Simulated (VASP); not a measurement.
Set up this calculation in VASP 6.6.1, as the native input.

```yaml
Task: single point
Functional: r2SCAN
Potentials_or_basis: VASP PAW PBE potentials, release 64 (S)
Cutoff: 520 eV
k_mesh: 4 × 4 × 4
Occupations: gaussian, width 0.05 eV
Spin: no spin polarisation
Dipole_correction: no
Further_INCAR_settings: LREAL = Auto; ALGO = Normal; EDIFF = 1e-06; NBANDS = 118
```

The system is S.

```xyz
32
Lattice="0.0000 7.1893 12.4219 5.6816 0.0000 12.4219 5.6816 7.1893 0.0000" Properties=species:S:1:pos:R:3 pbc="T T T"
S     3.0632    2.5906    4.2737
S     3.0632    4.5987    8.1482
S     2.6185    2.5906    8.1482
S     2.6185    4.5987    4.2737
S    11.1409    8.1933   14.3591
S    11.1409   13.3745   22.9065
S     5.9040    8.1933   22.9065
S     5.9040   13.3745   14.3591
S     4.6318    4.9332    9.4375
S     4.6318    9.4453   15.4062
S     6.7315    4.9332   15.4062
S     6.7315    9.4453    9.4375
S     9.5723   13.0399   21.6172
S     9.5723    8.5279   15.6484
S     7.4726   13.0399   15.6484
S     7.4726    8.5279   21.6172
S     3.8820    5.5741   11.2440
S     3.8820    8.8044   13.5998
S     7.4813    5.5741   13.5998
S     7.4813    8.8044   11.2440
S    10.3221   12.3991   19.8107
S    10.3221    9.1687   17.4549
S     6.7229   12.3991   17.4549
S     6.7229    9.1687   19.8107
S     3.7964    3.9777   12.5380
S     3.7964   10.4009   12.3058
S     7.5669    3.9777   12.3058
S     7.5669   10.4009   12.5380
S     4.7261    6.8062   18.5167
S     4.7261    7.5723    6.3271
S     6.6372    6.8062    6.3271
S     6.6372    7.5723   18.5167
```

The input as run:

POSCAR

```
S
1.0
    0.0000000000      7.1892605210     12.4218758519
    5.6816407853      0.0000000000     12.4218758519
    5.6816407853      7.1892605210      0.0000000000
S
32
Direct
    0.0826281300      0.2614201611      0.2777146650
    0.3782370439      0.2777146650      0.2614201611
    0.2777146650      0.3782370439      0.0826281300
    0.2614201611      0.0826281300      0.3782370439
    0.1673718700      0.9885798389      0.9722853350
    0.8717629561      0.9722853350      0.9885798389
    0.9722853350      0.8717629561      0.1673718700
    0.9885798389      0.1673718700      0.8717629561
    0.3153609736      0.4443877589      0.3708354450
    0.8694158225      0.3708354450      0.4443877589
    0.3708354450      0.8694158225      0.3153609736
    0.4443877589      0.3153609736      0.8694158225
    0.9346390264      0.8056122411      0.8791645550
    0.3805841775      0.8791645550      0.8056122411
    0.8791645550      0.3805841775      0.9346390264
    0.8056122411      0.9346390264      0.3805841775
    0.4986253135      0.4065500272      0.2767088184
    0.8181158408      0.2767088184      0.4065500272
    0.2767088184      0.8181158408      0.4986253135
    0.4065500272      0.4986253135      0.8181158408
    0.7513746865      0.8434499728      0.9732911816
    0.4318841592      0.9732911816      0.8434499728
    0.9732911816      0.4318841592      0.7513746865
    0.8434499728      0.7513746865      0.4318841592
    0.4472203437      0.5621275465      0.1060577563
    0.8845943535      0.1060577563      0.5621275465
    0.1060577563      0.8845943535      0.4472203437
    0.5621275465      0.4472203437      0.8845943535
    0.8027796563      0.6878724535      0.1439422437
    0.3654056465      0.1439422437      0.6878724535
    0.1439422437      0.3654056465      0.8027796563
    0.6878724535      0.8027796563      0.3654056465
```

INCAR.step1

```
SYSTEM = S
PREC     = Accurate       ! precision mode
ENCUT    = 520            ! plane-wave cutoff, eV
ISMEAR   = 0              ! smearing method
SIGMA    = 0.05           ! smearing width, eV
LREAL    = Auto         
LASPH    = .True.         ! aspherical terms in the spheres
NELM     = 60             ! most SCF steps
NBANDS   = 118            ! bands
GGA      = PE             ! functional
ALGO     = Normal         ! electronic algorithm
EDIFF    = 1E-4           ! SCF threshold, eV
LWAVE    = .True.         ! write WAVECAR
LCHARG   = .False.        ! write CHGCAR
LUSENCCL = .False.
```

INCAR.step2

```
SYSTEM = S
PREC     = Accurate       ! precision mode
ENCUT    = 520            ! plane-wave cutoff, eV
EDIFF    = 1E-6           ! SCF threshold, eV
ISMEAR   = 0              ! smearing method
SIGMA    = 0.05           ! smearing width, eV
LREAL    = Auto         
LASPH    = .True.         ! aspherical terms in the spheres
NELM     = 60             ! most SCF steps
ALGO     = Normal         ! electronic algorithm
ISIF     = 2              ! what is computed and relaxed
LWAVE    = .False.        ! write WAVECAR
LCHARG   = .False.        ! write CHGCAR
METAGGA  = R2SCAN         ! meta-GGA
LMIXTAU  = .True.       
NBANDS   = 118            ! bands
ISTART   = 1            
LUSENCCL = .False.
```

KPOINTS

```
regular mesh
0
Gamma
  4 4 4
  0 0 0
```

Potentials or basis: VASP PAW PBE potentials, release 64 (S).

Launch:

```bash
$ cat potpaw_PBE.64/S/POTCAR > POTCAR
$ cp INCAR.step1 INCAR
$ mpirun -np 1 vasp_std > vasp.out
$ cp INCAR.step2 INCAR
$ mpirun -np 1 vasp_std > vasp.out
```

It gave:

The pressure is -0.8 GPa. The largest force is 0.150 eV/Å and the band gap on the k mesh is 2.86 eV (least direct gap 2.95 eV).

Caveat: the PAW data sets were made with another functional, which shifts forces and pressure a little.

It took 14 min on 1 × NVIDIA H100 80GB with 1 thread of AMD EPYC 7R13 Processor (Zen 3) (shared host), peak memory 2.9 GiB.
